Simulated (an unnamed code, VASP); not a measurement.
One calculation of CsH, two programs

The input POSCAR:

```
CsH
1.0
   -0.0087379365      3.4951746170      3.4951746170
    3.4951746170     -0.0087379365      3.4951746170
    3.4864366805      3.4864366805      0.0000000000
Cs H
1 1
Direct
   -0.0004193539     -0.0004193539      0.0004193539
    0.2504193539      0.2504193539      0.2495806461
```

Contents of INCAR.step1:

```
PREC = Accurate
ENCUT = 520
ISMEAR = 0
SIGMA = 0.01
LREAL = False
LASPH = True
NELM = 80
NBANDS = 12
GGA = PE
ALGO = Normal
EDIFF = 1E-4
LWAVE = True
LCHARG = False
```

File INCAR.step2:

```
PREC = Accurate
ENCUT = 520
EDIFF = 1E-6
ISMEAR = 0
SIGMA = 0.01
LREAL = False
LASPH = True
NELM = 80
ALGO = Normal
ISIF = 2
LWAVE = False
LCHARG = False
METAGGA = R2SCAN
LMIXTAU = True
NBANDS = 12
ISTART = 1
```

KPOINTS

```
regular mesh
0
Gamma
  6 6 6
```

Input for the unnamed code:

```yaml
crystal:
  lattice:
    - [-0.0087379365, 3.495174617, 3.495174617]
    - [3.495174617, -0.0087379365, 3.495174617]
    - [3.4864366805, 3.4864366805, 0.0]
  atoms:
    - { symbol: Cs, position: [-0.0004193539, -0.0004193539, 0.0004193539] }
    - { symbol: H, position: [0.2504193539, 0.2504193539, 0.2495806461] }
kpoints:
  mp_grid: { grid: [6, 6, 6] }
  band_path:
    path:
      - [0.0, 0.0, 0.0]
      - [-0.5, -0.5, 0.0]
      - [-0.375, -0.375, 0.25]
      - [-0.375, 0.0, 0.375]
      - [0.0, 0.0, 0.5]
      - [-0.5, -0.25, 0.25]
      - [0.25, -0.25, -0.5]
      - [0.0, 0.5, 0.5]
    npoints: 1
hamiltonian:
  xc: r2scan
scf:
  occupations: { method: fixed }
  n_extra_bands: 4
output:
  forces: true
  stress: true
  eigenvalues: true
  write_density: true
  write_potential: true
  elf: true
  volumetric_format: npy
```

Change from the starting cell: shear_xy strain -0.5%.

Alike in both runs: task single point; functional r2SCAN; k mesh 6 × 6 × 6; no spin polarisation.

|  | VASP | unnamed code |
| --- | --- | --- |
| version | VASP 6.6.1 | unnamed code |
| potentials or method | VASP PAW PBE potentials, release 64 (Cs_sv, H) | plane waves, PAW |
| plane-wave cutoff (eV) | 520 | 500 |
| occupations | gaussian, width 0.01 eV | fixed |
| valence electrons in the cell | 10 | 10 |

|  | VASP | unnamed code | unnamed code less VASP |
| --- | --- | --- | --- |
| gap on the k mesh at the Fermi level (eV) | 3.15 | 3.15 | +0.003 |
| pressure (GPa) | 0.0 | 0.0 | 0.00 |

VASP's potentials were made for PBE, not for r2SCAN.

Neither program's run includes spin-orbit coupling.

Cost of the runs:

|  | unnamed code | VASP |
| --- | --- | --- |
| wall time | 5.9 s | not given |
| run on | 2 threads | 1 core |
| processor | Intel Xeon Platinum 8375C (Ice Lake) | Intel Xeon 6975P-C (Granite Rapids) |
| launch command | `dft run input.yaml --threads 2 --pin off --max-ram 2211MiB --backend cpu --events-out ev --progress --plain --runs-dir out` | `mpirun -np 1 vasp_std > vasp.out` |

Each run was timed once on a host shared with other jobs, which can slow it. A time includes anything else that the run computed. The unnamed code was a development build. These times show the scale of the cost.
